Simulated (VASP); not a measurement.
# AlNi (Cm) in VASP: a series of runs

The runs below take AlNi through single point, with PBEsol.

Program: VASP 6.6.1. These are calculated values, not measurements. Logs are shortened: lines on timing, memory, paths and dates and some standing lists are left out, and cuts for length are marked.

## Step 1: The cell of the first run

The structure is monoclinic, space group Cm (No. 8). The conventional cell has a = 4.047 Å, b = 4.047 Å, c = 8.612 Å, α = 90.00°, β = 94.49°, γ = 90.00°. Within 2.6 Å of Al (site symmetry m) lie 7 Ni at 1.97 to 2.57 Å. Al (site symmetry m) has 8 Ni at 2.48 Å and 6 Al at 2.86 Å within 3.3 Å. Al (site symmetry m) has 8 Ni at 2.48 Å and 6 Al at 2.86 to 2.94 Å within 3.3 Å. Ni (site symmetry m) has 7 Al at 1.97 to 2.57 Å within 2.6 Å. Ni (site symmetry m) has 8 Al at 2.48 Å and 6 Ni at 2.86 to 2.94 Å within 3.3 Å. Ni (site symmetry m) has 8 Al at 2.48 Å and 6 Ni at 2.86 Å within 3.3 Å.

## Step 2: Single point, PBEsol

INCAR reads:

```
PREC     = Accurate       # precision mode
ENCUT    = 520            # plane-wave cutoff, eV
EDIFF    = 1E-7           # SCF threshold, eV
ISMEAR   = 0              # smearing method
SIGMA    = 0.15           # smearing width, eV
LREAL    = F              # projectors in reciprocal space
LASPH    = T              # aspherical terms in the spheres
NELM     = 60             # most SCF steps
ALGO     = Fast           # electronic algorithm
ISIF     = 2              # what is computed and relaxed
LWAVE    = F              # write WAVECAR
LCHARG   = F              # write CHGCAR
GGA      = PS             # functional
NBANDS   = 28             # bands
```

KPOINTS reads:

```
Automatic mesh
0
Gamma
  15 15 5
```

POSCAR reads:

```
AlNi
1.0
    0.0000000000     -2.8618233747      0.0000000000
    0.0000000000      0.0000000000     -2.8618233747
    8.5854701242     -0.4769705624     -0.4769705624
Al Ni
3 3
Direct
    0.9861111111     -0.0138888889      0.0833333333
    0.9305555556     -0.0694444444      0.4166666667
    0.8750000000     -0.1250000000      0.7500000000
    0.3472222222      0.3472222222      0.9166666667
    0.4583333333      0.4583333333      0.2500000000
    0.4027777778      0.4027777778      0.5833333333
```

Potentials or basis: VASP PAW PBE potentials, release 64 (Al, Ni).

On the command line:

```
$ cat potpaw_PBE.64/Al/POTCAR potpaw_PBE.64/Ni/POTCAR > POTCAR
$ mpirun -np 1 vasp_std > vasp.out
```

OUTCAR:

```text
PREC = Accurate
   ENCUT = 520
   EDIFF = 1E-7
   ISMEAR = 0
   LREAL = F
   LASPH = T
   NELM = 60
   ISIF = 2
   GGA = PS

 ion  position               nearest neighbor table
   1  0.986  0.986  0.083-   4 1.97   5 2.48   5 2.48   5 2.48   5 2.48   4 2.57   4 2.57   2 2.86
                             3 2.94   4 3.05
   2  0.931  0.931  0.417-   6 2.48   6 2.48   6 2.48   6 2.48   5 2.48   5 2.48   5 2.48   5 2.48
                             3 2.86   1 2.86
   3  0.875  0.875  0.750-   4 2.48   6 2.48   6 2.48   6 2.48   4 2.48   4 2.48   6 2.48   4 2.48
                             2 2.86   1 2.94
   4  0.347  0.347  0.917-   1 1.97   3 2.48   3 2.48   3 2.48   3 2.48   1 2.57   1 2.57   6 2.86
                             5 2.94   1 3.05
   5  0.458  0.458  0.250-   2 2.48   1 2.48   1 2.48   2 2.48   2 2.48   1 2.48   1 2.48   2 2.48
                             6 2.86   4 2.94
   6  0.403  0.403  0.583-   2 2.48   2 2.48   2 2.48   2 2.48   3 2.48   3 2.48   3 2.48   3 2.48
                             5 2.86   4 2.86

  LATTYP: Found a base centered monoclinic cell.
 ALAT       =     4.0472294296
 B/A-ratio  =     1.0000000000
 C/A-ratio  =     2.1278575558
 COS(beta)  =    -0.0783260450

  Lattice vectors:

 A1 = (   0.0000000000,   2.8618233747,   0.0000000000)
 A2 = (   0.0000000000,   0.0000000000,   2.8618233747)
 A3 = (   8.5854701242,  -0.4769705624,  -0.4769705624)

Analysis of symmetry for initial positions (statically):
=====================================================================
 Subroutine PRICEL returns:
 Original cell was already a primitive cell.

 Routine SETGRP: Setting up the symmetry group for a
 base centered monoclinic supercell.

 Subroutine GETGRP returns: Found  2 space group operations
 (whereof  2 operations were pure point group operations)
 out of a pool of  4 trial point group operations.

The static configuration has the point symmetry C_1h.

Analysis of symmetry for dynamics (positions and initial velocities):
=====================================================================
 Subroutine PRICEL returns:
 Original cell was already a primitive cell.

 Routine SETGRP: Setting up the symmetry group for a
 base centered monoclinic supercell.

 Subroutine GETGRP returns: Found  2 space group operations
 (whereof  2 operations were pure point group operations)
 out of a pool of  4 trial point group operations.

The dynamic configuration has the point symmetry C_1h.

 Subroutine INISYM returns: Found  2 space group operations
 (whereof  2 operations are pure point group operations),
 and found     1 'primitive' translations

----------------------------------------------------------------------------------------

                                     Primitive cell

  volume of cell :      70.3153

  direct lattice vectors                    reciprocal lattice vectors
     0.000000000 -2.861823375  0.000000000    -0.019412643 -0.349427574  0.000000000
     0.000000000  0.000000000 -2.861823375    -0.019412643  0.000000000 -0.349427574
     8.585470124 -0.476970562 -0.476970562     0.116475858  0.000000000  0.000000000

  length of vectors
     2.861823375  2.861823375  8.611927722     0.349966399  0.349966399  0.116475858

  position of ions in fractional coordinates (direct lattice)
     0.986111111  0.986111111  0.083333333
     0.930555556  0.930555556  0.416666667
     0.875000000  0.875000000  0.750000000
     0.347222222  0.347222222  0.916666667
     0.458333333  0.458333333  0.250000000
     0.402777778  0.402777778  0.583333333

  ion indices of the primitive-cell ions
   primitive index   ion index
                 1           1
                 2           2
                 3           3
                 4           4
                 5           5
                 6           6

----------------------------------------------------------------------------------------

 KPOINTS: Automatic mesh

Automatic generation of k-mesh.
 Grid dimensions read from file:
 generate k-points for:   15   15    5

 Generating k-lattice:

  Cartesian coordinates                     Fractional coordinates (reciprocal lattice)
    -0.001294176 -0.023295172  0.000000000     0.066666667  0.000000000  0.000000000
    -0.001294176  0.000000000 -0.023295172     0.000000000  0.066666667  0.000000000
     0.023295172  0.000000000  0.000000000     0.000000000  0.000000000  0.200000000

  Length of vectors
     0.023331093  0.023331093  0.023295172

  Shift w.r.t. Gamma in fractional coordinates (k-lattice)
     0.000000000  0.000000000  0.000000000

 Subroutine IBZKPT returns following result:
 ===========================================

 Found    304 irreducible k-points:

 Following reciprocal coordinates:
            Coordinates               Weight
  0.000000  0.000000  0.000000      1.000000
  0.066667  0.000000  0.000000      4.000000
  0.133333  0.000000  0.000000      4.000000
  0.200000  0.000000  0.000000      4.000000
[... 78 lines left out ...]
 fundamental gap:      0.0018063724
 Fermi energy:        10.1444225653

 k-point     1 :       0.0000    0.0000    0.0000
  band No.  band energies     occupation
      1      -1.1034      2.00000
      2       0.8880      2.00000
      3       0.9568      2.00000
      4       5.6382      2.00000
      5       5.7123      2.00000
      6       6.7655      2.00000
[... 20 lines left out ...]
     27      18.3812      0.00000
     28      18.4136      0.00000

 k-point     2 :       0.0667    0.0000    0.0000
  band No.  band energies     occupation
      1      -1.0201      2.00000
      2       0.9424      2.00000
      3       1.0567      2.00000
      4       5.6593      2.00000
      5       5.7740      2.00000
      6       6.7626      2.00000
[... 20 lines left out ...]
     27      18.3825      0.00000
     28      18.7181      0.00000

 k-point     3 :       0.1333    0.0000    0.0000
  band No.  band energies     occupation
      1      -0.7714      2.00000
      2       1.1323      2.00000
      3       1.3257      2.00000
      4       5.7449      2.00000
      5       5.9225      2.00000
      6       6.7327      2.00000
[... 20 lines left out ...]
     27      18.5481      0.00000
     28      18.8376      0.00000

 k-point     4 :       0.2000    0.0000    0.0000
  band No.  band energies     occupation
      1      -0.3607      2.00000
      2       1.4674      2.00000
      3       1.7421      2.00000
      4       5.8947      2.00000
      5       6.1095      2.00000
      6       6.6170      2.00000
[... 20 lines left out ...]
     27      18.3689      0.00000
     28      18.7582      0.00000

 k-point     5 :       0.2667    0.0000    0.0000
  band No.  band energies     occupation
      1       0.2061      2.00000
      2       1.9403      2.00000
      3       2.2901      2.00000
      4       6.0661      2.00000
      5       6.2546      2.00000
      6       6.3124      2.00000
[... 20 lines left out ...]
     27      18.2242      0.00000
     28      18.6122      0.00000

 k-point     6 :       0.3333    0.0000    0.0000
  band No.  band energies     occupation
      1       0.9195      2.00000
      2       2.5353      2.00000
      3       2.9446      2.00000
      4       5.6842      2.00000
      5       6.0900      2.00000
      6       6.2388      2.00000
[... 463 lines left out ...]
      5       5.9264      2.00000
      6       6.7553      2.00000
[... 20 lines left out ...]
     27      18.1309      0.00000
     28      19.0821      0.00000

 k-point    22 :      -0.0667    0.0667    0.0000
  band No.  band energies     occupation
      1      -0.9378      2.00000
      2       1.0416      2.00000
      3       1.1096      2.00000
      4       5.7226      2.00000
      5       5.7940      2.00000
      6       6.7742      2.00000
[... 20 lines left out ...]
     27      18.1224      0.00000
     28      18.9195      0.00000

 k-point    23 :       0.1333    0.1333    0.0000
  band No.  band energies     occupation
      1      -0.4400      2.00000
      2       1.3522      2.00000
      3       1.7145      2.00000
      4       5.8267      2.00000
      5       6.1387      2.00000
      6       6.7840      2.00000
[... 20 lines left out ...]
     27      16.9645      0.00000
     28      19.6220      0.00000

 k-point    24 :       0.2000    0.1333    0.0000
  band No.  band energies     occupation
      1      -0.0324      2.00000
      2       1.6834      2.00000
      3       2.1230      2.00000
      4       5.9756      2.00000
      5       6.3078      2.00000
      6       6.7161      2.00000
[... 20 lines left out ...]
     27      17.0901      0.00000
     28      18.6747      0.00000

 [... further k-points ...]

------------------------ aborting loop because EDIFF is reached ----------------------------------------

  FORCE on cell =-STRESS in cart. coord.  units (eV):
  Direction    XX          YY          ZZ          XY          YZ          ZX
  --------------------------------------------------------------------------------------
  -------------------------------------------------------------------------------------
  Total        4.5892170      1.7436561      1.7436561      4.3690588      2.1695656      4.3690587
  in kB      104.5681551     39.7302846     39.7302846     99.5517141     49.4348975     99.5517098
  external PRESSURE =      61.3429081 kB  Pullay stress =       0.0000000 kB

 VOLUME and BASIS-vectors are now :
 -----------------------------------------------------------------------------
  energy-cutoff  :      520.00
  volume of cell :       70.32
      direct lattice vectors                 reciprocal lattice vectors
     0.000000000 -2.861823375  0.000000000    -0.019412643 -0.349427574  0.000000000
     0.000000000  0.000000000 -2.861823375    -0.019412643  0.000000000 -0.349427574
     8.585470124 -0.476970562 -0.476970562     0.116475858  0.000000000  0.000000000

 POSITION                                       TOTAL-FORCE (eV/Angst)
 -----------------------------------------------------------------------------------
      0.71546     -2.86182     -2.86182         2.979104      2.542469      2.542469
      3.57728     -2.86182     -2.86182        -0.033692      0.032151      0.032151
      6.43910     -2.86182     -2.86182         0.097250     -0.143157     -0.143157
      7.87001     -1.43091     -1.43091        -3.120995     -2.484375     -2.484375
      2.14637     -1.43091     -1.43091         0.102060      0.083503      0.083503
      5.00819     -1.43091     -1.43091        -0.023728     -0.030590     -0.030590
 -----------------------------------------------------------------------------------
    total drift:                                0.000086     -0.000052     -0.000052

  FREE ENERGIE OF THE ION-ELECTRON SYSTEM (eV)
  ---------------------------------------------------
  free  energy   TOTEN  =       -33.7109024922 eV

  energy  without entropy=      -33.6848148144  energy(sigma->0) =      -33.69785865
```

It took 6.1 min on 1 thread of AMD EPYC 9R45 (Zen 5), shared host; peak memory 0.52 GiB.

Results:

```yaml
Free_energy: -33.7109 eV
Pressure: 6.1 GPa
Largest_force: 4.699 eV/Å
Band_gap_on_the_k_mesh: zero (an odd number of electrons rules out a gap without spin polarisation)
```

Forces in eV/Å, atoms in the order of the input:
```
Al   2.979  2.542  2.542
Al  -0.034  0.032  0.032
Al   0.097 -0.143 -0.143
Ni  -3.121 -2.484 -2.484
Ni   0.102  0.084  0.084
Ni  -0.024 -0.031 -0.031
```

Stress tensor (GPa, compression positive):
```
10.46  9.96  9.96
 9.96  3.97  4.94
 9.96  4.94  3.97
```

Levels at points of the mesh, in eV from the Fermi level:
```tsv
k point	band 15	band 16	band 17	band 18	band 19	band 20	band 21	band 22	band 23	band 24
(0.00, 0.00, 0.00)	-1.66	-1.58	-1.53	-1.49	-0.29	-0.12	5.47	5.75	5.91	7.14
```

Caveat: the stress differs along the axes, from 4 to 10 GPa; the PAW data sets were made with another functional, which shifts forces and pressure a little.

## Step 3: Single point, PBEsol (the part above a cut slid along it)

INCAR reads:

```
PREC = Accurate
ENCUT = 520
EDIFF = 1E-6
ISMEAR = 0
SIGMA = 0.15
LREAL = False
LASPH = True
NELM = 100
ALGO = Fast
ISIF = 2
LWAVE = False
LCHARG = True
GGA = PS
LELF = True
LVHAR = True
NBANDS = 28
```

KPOINTS reads:

```
regular mesh
0
Gamma
  15 15 5
```

POSCAR reads:

```
AlNi
1.0
    0.0000000000     -2.8618233747      0.0000000000
    0.0000000000      0.0000000000     -2.8618233747
   10.5854701242     -0.2384852812     -0.2384852812
Al Ni
3 3
Direct
    0.9943676266     -0.0056323734      0.0675884807
    0.9718381330     -0.0281618670      0.3379424037
    0.9493086394     -0.0506913606      0.6082963267
    0.4380438926      0.4380438926      0.7434732882
    0.4831028798      0.4831028798      0.2027654422
    0.4605733862      0.4605733862      0.4731193652
```

Potentials or basis: VASP PAW PBE potentials, release 64 (Al, Ni).

On the command line:

```
$ cat potpaw_PBE.64/Al/POTCAR potpaw_PBE.64/Ni/POTCAR > POTCAR
$ mpirun -np 1 vasp_std > vasp.out
```

Wall time 21 min (1 thread of AMD EPYC 7R43 (Zen 3), shared host); peak memory 0.62 GiB.

Results (log left out):

* Free energy: -32.5640 eV
* Pressure: -5.9 GPa
* Largest force: 0.919 eV/Å
* Band gap on the k mesh: zero (an odd number of electrons rules out a gap without spin polarisation)

Forces in eV/Å, atoms in the order of the input:
```
Al  -0.400 -0.007 -0.007
Al   0.111  0.001  0.001
Al   0.919 -0.004 -0.004
Ni  -0.057  0.015  0.015
Ni  -0.401 -0.003 -0.003
Ni  -0.173 -0.001 -0.001
```

Stress tensor (GPa, compression positive):
```
-6.25 -0.03 -0.03
-0.03 -5.68  0.00
-0.03  0.00 -5.68
```

Levels at points of the mesh, in eV from the Fermi level:
```tsv
k point	band 17	band 18	band 19	band 20	band 21	band 22
(0.00, 0.00, 0.00)	-0.94	-0.94	-0.58	-0.40	2.94	3.52
```

Caveat: the cell differs from its parent crystal (the part above a cut slid along it); the cell stands under tension; the PAW data sets were made with another functional, which shifts forces and pressure a little. Spin polarisation is off, so any magnetic state and its effect on volume and gap are missing.

## Step 4: Single point, PBEsol (the part above a cut slid along it)

INCAR reads:

```
ALGO = Fast
EDIFF = 1E-6
ENCUT = 520
GGA = PS
ISIF = 2
ISMEAR = 0
LASPH = True
LCHARG = False
LREAL = False
LWAVE = False
NBANDS = 28
NELM = 80
PREC = Accurate
SIGMA = 0.15
```

KPOINTS reads:

```
k-points
0
Gamma
  15 15 5
```

POSCAR reads:

```
AlNi
1.0
    0.0000000000     -2.8618233747      0.0000000000
    0.0000000000      0.0000000000     -2.8618233747
   11.7854701242     -0.4769705624     -0.4769705624
Al Ni
3 3
Direct
    0.9898822330     -0.0101177670      0.0607066020
    0.9494111650     -0.0505888350      0.3035330098
    0.9089400971     -0.0910599029      0.5463594176
    0.3887045631      0.3887045631      0.6677726215
    0.4696466990      0.4696466990      0.1821198059
    0.4291756311      0.4291756311      0.4249462137
```

On the command line:

```
$ cat potpaw_PBE.64/Al/POTCAR potpaw_PBE.64/Ni/POTCAR > POTCAR
$ mpirun -np 1 vasp_std > vasp.out
```

Wall time 26 min (1 thread of AMD EPYC 7R43 (Zen 3), shared host); peak memory 0.68 GiB.

Results (log left out):

- Free energy: -32.1144 eV
- Pressure: -4.5 GPa
- Largest force: 1.008 eV/Å
- Band gap on the k mesh: zero (an odd number of electrons rules out a gap without spin polarisation)

Forces in eV/Å, atoms in the order of the input:
```
Al   0.112 -0.001 -0.001
Al   0.083  0.000  0.000
Al   1.008  0.000  0.000
Ni  -0.607  0.001  0.001
Ni  -0.398 -0.001 -0.001
Ni  -0.198  0.000  0.000
```

Stress tensor (GPa, compression positive):
```
-2.60 -0.01 -0.01
-0.01 -5.49  0.00
-0.01  0.00 -5.49
```

Levels at points of the mesh, in eV from the Fermi level:
```
           k point  band 16  band 17  band 18  band 19  band 20  band 21  band 22  band 23
(0.00, 0.00, 0.00)    -1.10    -0.90    -0.90    -0.60    -0.56     1.76     2.88     6.06
```

Caveat: the cell differs from its parent crystal (the part above a cut slid along it); the cell stands under tension; the PAW data sets were made with another functional, which shifts forces and pressure a little.

## Step 5: Overview

| cell | further INCAR settings | gap on the mesh (eV) | pressure (GPa) | largest force (eV/Å) |
| --- | --- | --- | --- | --- |
| a = 2.862, b = 2.862, c = 8.612 Å, angles 86.8, 86.8, 90.0°, 6 atoms | ALGO = Fast; EDIFF = 1e-07; NBANDS = 28 | none | 6.1 | 4.70 |
| a = 2.862, b = 2.862, c = 10.591 Å, angles 88.7, 88.7, 90.0°, 6 atoms | ALGO = Fast; EDIFF = 1e-06; NBANDS = 28 | none | -5.9 | 0.92 |
| a = 2.862, b = 2.862, c = 11.805 Å, angles 87.7, 87.7, 90.0°, 6 atoms | ALGO = Fast; EDIFF = 1e-06; NBANDS = 28 | none | -4.5 | 1.01 |

Alike in all rows: task single point; level PBEsol; potentials or basis VASP PAW PBE potentials, release 64 (Al, Ni); no spin polarisation; k mesh 15 × 15 × 5; cutoff (eV) 520; smearing gaussian 0.15 eV.

Caveats: the PAW data sets were made with another functional, which shifts forces and pressure a little; the cell stands under tension (at least some runs); the stress differs along the axes, from 4 to 10 GPa (at least some runs).

Total energies depend on the potentials used, so only differences within one code and one set of settings carry meaning.
